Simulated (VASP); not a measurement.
# B2Te (Fd-3m) in VASP: a series of runs

The runs below take B2Te through single point, relaxation of cell and atoms, with PBE.

Everything below comes from runs of VASP 6.6.1. Logs are shortened: lines on timing, memory, paths and dates and some standing lists are left out, and cuts for length are marked.

### 1 The cell of the first run

The structure is cubic, space group Fd-3m (No. 227). Conventional cell: a = 6.899 Å, b = 6.899 Å, c = 6.899 Å, α = 90.00°, β = 90.00°, γ = 90.00°. Within 3.2 Å of B (site symmetry -3m) lie 6 B at 2.44 Å and 6 Te at 2.86 Å. Within 3.8 Å of Te (site symmetry -43m) lie 12 B at 2.86 Å and 4 Te at 2.99 Å.

### 2 Single point, PBE

The input, INCAR:

```
SYSTEM = B2Te
ALGO = Normal
EDIFF = 1E-6
ENCUT = 500
GGA = PE
GGA_COMPAT = .False.
ISIF = 2
ISMEAR = 0
LASPH = .True.
LCHARG = .False.
LREAL = .False.
LWAVE = .False.
NBANDS = 21
NELM = 120
PREC = Accurate
SIGMA = 0.1
```

The input, KPOINTS:

```
k-points
0
Gamma
  4 4 4
  0 0 0
```

The input, POSCAR:

```
B2Te
1.0
    0.0000000000      3.4495875372      3.4495875372
    3.4495875372      0.0000000000      3.4495875372
    3.4495875372      3.4495875372      0.0000000000
B Te
4 2
Direct
    0.6250000000      0.6250000000      0.6250000000
    0.1250000000      0.6250000000      0.6250000000
    0.6250000000      0.6250000000      0.1250000000
    0.6250000000      0.1250000000      0.6250000000
    0.0000000000      0.0000000000      0.0000000000
    0.2500000000      0.2500000000      0.2500000000
```

Potentials or basis: VASP PAW PBE potentials, release 64 (B, Te).

Run with:

```bash
> cat potpaw_PBE.64/B/POTCAR potpaw_PBE.64/Te/POTCAR > POTCAR
> mpirun -np 1 vasp_std > vasp.out
```

OUTCAR:

```text
SYSTEM = B2Te
   EDIFF = 1E-6
   ENCUT = 500
   GGA = PE
   ISIF = 2
   ISMEAR = 0
   LASPH = .True.
   LREAL = .False.
   NELM = 120
   PREC = Accurate

 ion  position               nearest neighbor table
   1  0.625  0.625  0.625-   6 2.86   6 2.86   6 2.86   5 2.86   5 2.86   5 2.86
   2  0.125  0.625  0.625-   6 2.86   6 2.86   5 2.86   6 2.86   5 2.86   5 2.86
   3  0.625  0.625  0.125-   6 2.86   6 2.86   5 2.86   6 2.86   5 2.86   5 2.86
   4  0.625  0.125  0.625-   6 2.86   6 2.86   5 2.86   6 2.86   5 2.86   5 2.86
   5  0.000  0.000  0.000-   1 2.86   3 2.86   4 2.86   1 2.86   2 2.86   3 2.86   1 2.86   2 2.86
                             4 2.86   2 2.86   3 2.86   4 2.86   6 2.99   6 2.99   6 2.99   6 2.99
   6  0.250  0.250  0.250-   2 2.86   3 2.86   4 2.86   1 2.86   2 2.86   4 2.86   1 2.86   2 2.86
                             3 2.86   1 2.86   3 2.86   4 2.86   5 2.99   5 2.99   5 2.99   5 2.99

  LATTYP: Found a face centered cubic cell.
 ALAT       =     6.8991750744

  Lattice vectors:

 A1 = (   0.0000000000,   3.4495875372,   3.4495875372)
 A2 = (   3.4495875372,   0.0000000000,   3.4495875372)
 A3 = (   3.4495875372,   3.4495875372,   0.0000000000)

Analysis of symmetry for initial positions (statically):
=====================================================================
 Subroutine PRICEL returns:
 Original cell was already a primitive cell.

 Routine SETGRP: Setting up the symmetry group for a
 face centered cubic supercell.

 Subroutine GETGRP returns: Found 48 space group operations
 (whereof 24 operations were pure point group operations)
 out of a pool of 48 trial point group operations.

The static configuration has the point symmetry T_d .
 The point group associated with its full space group is O_h .

Analysis of symmetry for dynamics (positions and initial velocities):
=====================================================================
 Subroutine PRICEL returns:
 Original cell was already a primitive cell.

 Routine SETGRP: Setting up the symmetry group for a
 face centered cubic supercell.

 Subroutine GETGRP returns: Found 48 space group operations
 (whereof 24 operations were pure point group operations)
 out of a pool of 48 trial point group operations.

The dynamic configuration has the point symmetry T_d .
 The point group associated with its full space group is O_h .

 Subroutine INISYM returns: Found 48 space group operations
 (whereof 24 operations are pure point group operations),
 and found     1 'primitive' translations

----------------------------------------------------------------------------------------

                                     Primitive cell

  volume of cell :      82.0978

  direct lattice vectors                    reciprocal lattice vectors
     0.000000000  3.449587537  3.449587537    -0.144944865  0.144944865  0.144944865
     3.449587537  0.000000000  3.449587537     0.144944865 -0.144944865  0.144944865
     3.449587537  3.449587537  0.000000000     0.144944865  0.144944865 -0.144944865

  length of vectors
     4.878453480  4.878453480  4.878453480     0.251051871  0.251051871  0.251051871

  position of ions in fractional coordinates (direct lattice)
     0.625000000  0.625000000  0.625000000
     0.125000000  0.625000000  0.625000000
     0.625000000  0.625000000  0.125000000
     0.625000000  0.125000000  0.625000000
     0.000000000  0.000000000  0.000000000
     0.250000000  0.250000000  0.250000000

  ion indices of the primitive-cell ions
   primitive index   ion index
                 1           1
                 2           2
                 3           3
                 4           4
                 5           5
                 6           6

----------------------------------------------------------------------------------------

 KPOINTS: k-points

Automatic generation of k-mesh.
 Grid dimensions read from file:
 generate k-points for:    4    4    4

 Generating k-lattice:

  Cartesian coordinates                     Fractional coordinates (reciprocal lattice)
    -0.036236216  0.036236216  0.036236216     0.250000000  0.000000000  0.000000000
     0.036236216 -0.036236216  0.036236216     0.000000000  0.250000000  0.000000000
     0.036236216  0.036236216 -0.036236216     0.000000000  0.000000000  0.250000000

  Length of vectors
     0.062762968  0.062762968  0.062762968

  Shift w.r.t. Gamma in fractional coordinates (k-lattice)
     0.000000000  0.000000000  0.000000000

 Subroutine IBZKPT returns following result:
 ===========================================

 Found      8 irreducible k-points:

 Following reciprocal coordinates:
            Coordinates               Weight
  0.000000  0.000000  0.000000      1.000000
  0.250000  0.000000  0.000000      8.000000
  0.500000  0.000000  0.000000      4.000000
  0.250000  0.250000  0.000000      6.000000
  0.500000  0.250000  0.000000     24.000000
 -0.250000  0.250000  0.000000     12.000000
  0.500000  0.500000  0.000000      3.000000
 -0.250000  0.500000  0.250000      6.000000
   k-points           NKPTS =      8   k-points in BZ     NKDIM =      8   number of bands    NBANDS=     21
   number of dos      NEDOS =    301   number of ions     NIONS =      6
   total plane-waves  NPLWV =  46656
   dimension x,y,z NGX =    36 NGY =   36 NGZ =   36
   dimension x,y,z NGXF=    72 NGYF=   72 NGZF=   72
   ions per type =               4   2
   NGX,Y,Z   is equivalent  to a cutoff of  12.27, 12.27, 12.27 a.u.
   NGXF,Y,Z  is equivalent  to a cutoff of  24.54, 24.54, 24.54 a.u.
 SYSTEM =  B2Te
   PREC   = accura    normal or accurate (medium, high low for compatibility)
   ISTART =      0    job   : 0-new  1-cont  2-samecut
   ICHARG =      2    charge: 1-file 2-atom 10-const
   ISPIN  =      1    spin polarized calculation?
   LNONCOLLINEAR =      F non collinear calculations
   LSORBIT =      F    spin-orbit coupling
   LASPH  =      T    aspherical Exc in radial PAW
   ENCUT  =  500.0 eV  36.75 Ry    6.06 a.u.   8.89  8.89  8.89*2*pi/ulx,y,z
   NELM   =    120;   NELMIN=  2; NELMDL= -5     # of ELM steps
   EDIFF  = 0.1E-05   stopping-criterion for ELM
   LREAL  =      F    real-space projection
   EDIFFG = 0.1E-04   stopping-criterion for IOM
   NSW    =      0    number of steps for IOM
   IBRION =     -1    ionic relax: 0-MD 1-quasi-New 2-CG
   NFREE  =      0    steps in history (QN), initial steepest desc. (CG)
   ISIF   =      2    stress and relaxation
   ISYM   =      2    0-nonsym 1-usesym 2-fastsym
   POTIM  = 0.5000    time-step for ionic-motion
   TEBEG  =    0.0;   TEEND  =   0.0 temperature during run
   PSTRESS=    0.0 pullay stress
   NELECT =      24.0000    total number of electrons
   NUPDOWN=      -1.0000    fix difference up-down
   EMIN   =  10.00;   EMAX   =-10.00  energy-range for DOS
   EFERMI =   0.00;   METHOD = LEGACY
   ISMEAR =     0;   SIGMA  =   0.10  broadening in eV -4-tet -1-fermi 0-gaus
   EFERMI_NEDOS =   21; number of points for ismear=-14 and -15
   IALGO  =     38    algorithm
   IMIX   =      4    mixing-type and parameters
     AMIX     =   0.40;   BMIX     =  1.00
     AMIX_MAG =   1.60;   BMIX_MAG =  1.00
  volume/ion in A,a.u.               =      13.68        92.34
  Fermi-wavevector in a.u.,A,eV,Ry     =   1.086513  2.053211 16.061807  1.180509
  Thomas-Fermi vector in A             =   2.222651
   LORBIT       =      0    0 simple, 1 ext, 2 COOP (PROOUT), +10 PAW based schemes
   GGA     = PE    functional components
   LHFCALC =     F    Hartree Fock is set to
   AEXX    =    0.0000 exact exchange contribution
   IVDW    =     0    specifies the selected vdW correction
   LEPSILON=     F    determine dielectric tensor
   LRPA    =     F    only Hartree local field effects (RPA)
 non-spin polarized calculation
 Gauss-broadening in eV      SIGMA  =   0.10
  energy-cutoff  :      500.00
  volume of cell :       82.10
 maximum number of plane-waves:      2120
   NGX = 17   NGY = 17   NGZ = 17

 number of electron      24.0000002 magnetization

 Free energy of the ion-electron system (eV)
  ---------------------------------------------------
  ext. energy  EPLUGINS =         0.00000000
  ---------------------------------------------------
  free energy    TOTEN  =       -20.14347358 eV

  energy without entropy =      -20.11634221  energy(sigma->0) =      -20.12990790

 E-fermi :   8.7396     XC(G=0): -11.2317

 val. band max:        8.6882784172   @ k =   0.5000   0.2500   0.0000
 cond. band min:       8.7586133787   @ k =  -0.2500   0.5000   0.2500
 fundamental gap:      0.0703349615
 Fermi energy:         8.7396399003

 k-point     1 :       0.0000    0.0000    0.0000
  band No.  band energies     occupation
      1      -6.9130      2.00000
      2      -0.5279      2.00000
      3       1.5848      2.00000
      4       3.4230      2.00000
      5       3.4230      2.00000
      6       3.4230      2.00000
[... 13 lines left out ...]
     20      14.2954      0.00000
     21      14.2954      0.00000

 k-point     2 :       0.2500    0.0000    0.0000
  band No.  band energies     occupation
      1      -6.4220      2.00000
      2      -1.9137      2.00000
      3       0.2505      2.00000
      4       2.4891      2.00000
      5       2.4891      2.00000
      6       2.8211      2.00000
[... 13 lines left out ...]
     20      14.0492      0.00000
     21      14.4217      0.00000

 k-point     3 :       0.5000    0.0000    0.0000
  band No.  band energies     occupation
      1      -5.5164      2.00000
      2      -3.6458      2.00000
      3      -0.1917      2.00000
      4       2.2259      2.00000
      5       2.2574      2.00000
      6       2.2574      2.00000
[... 13 lines left out ...]
     20      13.9677      0.00000
     21      13.9677      0.00000

 k-point     4 :       0.2500    0.2500    0.0000
  band No.  band energies     occupation
      1      -6.2458      2.00000
      2      -1.9609      2.00000
      3       0.3117      2.00000
      4       1.2925      2.00000
      5       1.2925      2.00000
      6       1.6671      2.00000
[... 13 lines left out ...]
     20      14.2088      0.00000
     21      14.2088      0.00000

 k-point     5 :       0.5000    0.2500    0.0000
  band No.  band energies     occupation
      1      -5.2567      2.00000
      2      -3.4481      2.00000
      3      -1.1350      2.00000
      4       0.6193      2.00000
      5       1.0864      2.00000
      6       3.4859      2.00000
[... 13 lines left out ...]
     20      12.7668      0.00000
     21      13.6057      0.00000

 k-point     6 :      -0.2500    0.2500    0.0000
  band No.  band energies     occupation
      1      -5.6637      2.00000
      2      -2.9273      2.00000
      3      -1.2285      2.00000
      4       1.1922      2.00000
      5       1.9503      2.00000
      6       3.7705      2.00000
[... 13 lines left out ...]
     20      12.9204      0.00000
     21      14.0117      0.00000

 k-point     7 :       0.5000    0.5000    0.0000
  band No.  band energies     occupation
      1      -4.3708      2.00000
      2      -4.3708      2.00000
      3      -0.0315      2.00000
      4      -0.0315      2.00000
      5       0.5453      2.00000
      6       0.5453      2.00000
[... 13 lines left out ...]
     20      11.5438      0.00000
     21      12.3419      0.00000

 k-point     8 :      -0.2500    0.5000    0.2500
  band No.  band energies     occupation
      1      -4.2935      2.00000
      2      -4.2935      2.00000
      3      -1.1588      2.00000
      4      -1.1588      2.00000
      5       3.5630      2.00000
      6       3.5630      2.00000
[... 13 lines left out ...]
     20      12.8635      0.00000
     21      13.4979      0.00000

------------------------ aborting loop because EDIFF is reached ----------------------------------------

  FORCE on cell =-STRESS in cart. coord.  units (eV):
  Direction    XX          YY          ZZ          XY          YZ          ZX
  --------------------------------------------------------------------------------------
  -------------------------------------------------------------------------------------
  Total       -0.0781584     -0.0781584     -0.0781584      0.0000000      0.0000000      0.0000000
  in kB       -1.5252976     -1.5252976     -1.5252976      0.0000000      0.0000000      0.0000000
  external PRESSURE =      -1.5252976 kB  Pullay stress =       0.0000000 kB

 VOLUME and BASIS-vectors are now :
 -----------------------------------------------------------------------------
  energy-cutoff  :      500.00
  volume of cell :       82.10
      direct lattice vectors                 reciprocal lattice vectors
     0.000000000  3.449587537  3.449587537    -0.144944865  0.144944865  0.144944865
     3.449587537  0.000000000  3.449587537     0.144944865 -0.144944865  0.144944865
     3.449587537  3.449587537  0.000000000     0.144944865  0.144944865 -0.144944865

 POSITION                                       TOTAL-FORCE (eV/Angst)
 -----------------------------------------------------------------------------------
      4.31198      4.31198      4.31198        -0.000000     -0.000000     -0.000000
      4.31198      2.58719      2.58719        -0.000000     -0.000000     -0.000000
      2.58719      2.58719      4.31198        -0.000000     -0.000000     -0.000000
      2.58719      4.31198      2.58719        -0.000000     -0.000000     -0.000000
      0.00000      0.00000      0.00000         0.000000      0.000000      0.000000
      1.72479      1.72479      1.72479        -0.000000     -0.000000     -0.000000
 -----------------------------------------------------------------------------------
    total drift:                               -0.000000     -0.000000      0.000000

  FREE ENERGIE OF THE ION-ELECTRON SYSTEM (eV)
  ---------------------------------------------------
  free  energy   TOTEN  =       -20.1434735758 eV

  energy  without entropy=      -20.1163422147  energy(sigma->0) =      -20.12990790
```

Wall time 30 s (1 thread of Intel Xeon 8259CL, shared host); peak memory 0.2 GiB.

What came out:

| Property | Result |
| --- | --- |
| Free energy | -20.1435 eV |
| Pressure | -0.2 GPa |
| Band gap on the k mesh | zero (bands 12 and 13 overlap by 2.94 eV) |

Caveat: the k points lie up to 0.39 Å⁻¹ apart, too coarse for converged energies and pressures of a metal; spin-orbit coupling is left out, which moves the levels of the heavy elements.

### 3 Single point, PBE

This run uses another cell than the first one, of 15.41 Å³/atom.

INCAR is that of step 2.

KPOINTS is that of step 2.

POSCAR: that of step 2 with these lines changed.

```diff
@@ -2,5 +2,5 @@
 1.0
-    0.0000000000      3.4495875372      3.4495875372
-    3.4495875372      0.0000000000      3.4495875372
-    3.4495875372      3.4495875372      0.0000000000
+    0.0000000000      3.5893792044      3.5893792044
+    3.5893792044      0.0000000000      3.5893792044
+    3.5893792044      3.5893792044      0.0000000000
 B Te
```

Potentials or basis: VASP PAW PBE potentials, release 64 (B, Te).

Run with:

```bash
> cat potpaw_PBE.64/B/POTCAR potpaw_PBE.64/Te/POTCAR > POTCAR
> mpirun -np 1 vasp_std > vasp.out
```

Run time: 39 s. Hardware: 1 thread of Intel Xeon 8259CL, shared host; peak memory 0.24 GiB.

The run converged. Its results:

```
Free energy            : -19.9129 eV
Pressure               : -6.2 GPa
Band gap on the k mesh : zero (bands 12 and 13 overlap by 2.91 eV)
```

Levels at points of the mesh, in eV from the Fermi level:
| k point | band 9 | band 10 | band 11 | band 12 | band 13 | band 14 | band 15 | band 16 |
| --- | --- | --- | --- | --- | --- | --- | --- | --- |
| (0.00, 0.00, 0.00) | -4.52 | -3.85 | -2.48 | -2.48 | -2.48 | -1.38 | -1.38 | 4.13 |
| (0.50, 0.00, 0.00) | -2.12 | -1.27 | -0.47 | -0.47 | 0.18 | 0.18 | 2.13 | 2.97 |
| (0.50, 0.50, 0.00) | -0.57 | -0.57 | 0.43 | 0.43 | 0.98 | 0.98 | 1.22 | 1.22 |

Caveat: the k points lie up to 0.38 Å⁻¹ apart, too coarse for converged energies and pressures of a metal; spin-orbit coupling is left out, which moves the levels of the heavy elements.

### 4 Relaxation of cell and atoms, PBE

This run uses another cell than the first one, of 15.41 Å³/atom.

The input, INCAR:

```
PREC = Accurate
ENCUT = 500
EDIFF = 1E-7
ISMEAR = 0
SIGMA = 0.1
LREAL = False
LASPH = True
NELM = 120
ALGO = Normal
ISIF = 3
LWAVE = False
LCHARG = False
GGA = PE
IBRION = 2
NSW = 90
EDIFFG = -0.04
GGA_COMPAT = False
NELMIN = 4
```

The input, KPOINTS:

```
Automatic mesh
0
Gamma
  4 4 4
```

POSCAR is that of step 3.

Run with:

```bash
> cat potpaw_PBE.64/B/POTCAR potpaw_PBE.64/Te/POTCAR > POTCAR
> mpirun -np 1 vasp_std > vasp.out
```

Wall time 2.4 min (1 thread of Intel Xeon 8259CL, shared host); peak memory 0.24 GiB.

Results (log left out):

```yaml
Free_energy: -20.1449 eV
Relaxed_volume: 13.68 Å³/atom
Relaxed_cell: a = 4.878 Å, b = 4.878 Å, c = 4.878 Å, α = 60.00°, β = 60.00°, γ = 60.00°
Space_group_after_relaxing_to_0.1_Å: Fd-3m (No. 227)
Energy_gained_by_relaxing: 38.7 meV/atom
Ionic_steps: 4
Pressure_after_relaxing: -0.1 GPa
Band_gap_on_the_k_mesh: zero (bands 12 and 13 overlap by 2.95 eV)
```

The path:
| step | energy change (eV) | largest force (eV/Å) | pressure (GPa) | volume (Å³) |
| --- | --- | --- | --- | --- |
| 1 | 0.0000 | 0.0000 | -6.18 | 92.49 |
| 2 | -0.2097 | 0.0000 | -2.39 | 84.75 |
| 3 | -0.2291 | 0.0000 | 1.01 | 80.97 |
| 4 | -0.2321 | 0.0000 | -0.12 | 82.05 |

Final structure:
```
B Te
1.0
     0.00000    3.44892    3.44892
     3.44892    0.00000    3.44892
     3.44892    3.44892    0.00000
B Te
4 2
Direct
  0.62500 0.62500 0.62500
  0.12500 0.62500 0.62500
  0.62500 0.62500 0.12500
  0.62500 0.12500 0.62500
  0.00000 0.00000 0.00000
  0.25000 0.25000 0.25000
```

Levels at points of the mesh, in eV from the Fermi level:
| k point | band 8 | band 9 | band 10 | band 11 | band 12 | band 13 | band 14 | band 15 | band 16 |
| --- | --- | --- | --- | --- | --- | --- | --- | --- | --- |
| (0.00, 0.00, 0.00) | -5.18 | -5.18 | -4.43 | -2.59 | -2.59 | -2.59 | -1.93 | -1.93 | 4.67 |
| (0.50, 0.00, 0.00) | -5.32 | -2.17 | -1.42 | -0.47 | -0.47 | -0.16 | -0.16 | 2.50 | 3.08 |
| (0.50, 0.50, 0.00) | -1.43 | -0.30 | -0.30 | 0.30 | 0.30 | 0.66 | 0.66 | 1.45 | 1.45 |

Caveat: the k points lie up to 0.39 Å⁻¹ apart in the final cell, too coarse for converged energies and pressures of a metal; spin-orbit coupling is left out, which moves the levels of the heavy elements.

### 5 The runs side by side

| task | cell | gap on the mesh (eV) | pressure (GPa) |
| --- | --- | --- | --- |
| single point | a = 4.878 Å, angles 60.0°, 6 atoms | none | -0.2 |
| single point | a = 5.076 Å, angles 60.0°, 6 atoms | none | -6.2 |
| relaxation of cell and atoms | relaxed from a = 5.076 Å, angles 60.0°, 6 atoms | none | -0.1 |

Alike in all rows: level PBE; potentials or basis VASP PAW PBE potentials, release 64 (B, Te); no spin polarisation; k mesh 4 × 4 × 4; cutoff (eV) 500; smearing gaussian 0.1 eV.

Caveats: all runs use coarse meshes; spin-orbit coupling is left out, which moves the levels of the heavy elements.

Absolute energies hang on the potentials; compare differences alone.

The gap in the log of VASP goes by the Fermi energy; the results here count the filled bands.